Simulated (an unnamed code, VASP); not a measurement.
Two plane-wave programs on O

```
CELL_PARAMETERS angstrom
15.00000 0.00000 0.00000
0.00000 15.50000 0.00000
0.00000 0.00000 16.00000
ATOMIC_POSITIONS crystal
O 0.46568 0.49901 0.48015
O 0.53432 0.50099 0.51985
```

Alike in both runs: functional PBEsol; k mesh 1 × 1 × 1; occupations gaussian, width 0.005 eV; collinear spin.

The unnamed code relaxed the structure, and its values are those at the end. VASP's run is a single point on that final structure, the one shown.

```csv
,VASP,unnamed code
version,VASP 6.6.1,unnamed code
potentials or method,"VASP PAW PBE potentials, release 64 (O)","scalar-relativistic, plane waves, PAW"
plane-wave cutoff (eV),520,420
valence electrons in the cell,12,12
```

```tsv
	VASP	unnamed code	unnamed code less VASP
gap on the k mesh at the Fermi level (eV)	2.26	2.25	-0.016
rms of the force components (eV/Å)	0.788	0.002	-0.7863
net moment per atom (μB)	1.00	1.00	0.000
size of the moment on the site where the two differ most (μB)	0.81	0.55	-0.255
```

VASP's potentials were made for PBE, not for PBEsol. Site moments also hang on the region over which each program counts them. One of these differences is far larger than is usual between the two programs; its cause wasn't traced. The functional is the same, so the differences come from potentials, cutoffs and numerics.

Noted on VASP's run: the standard files for N, O and F lose accuracy on very short bonds.
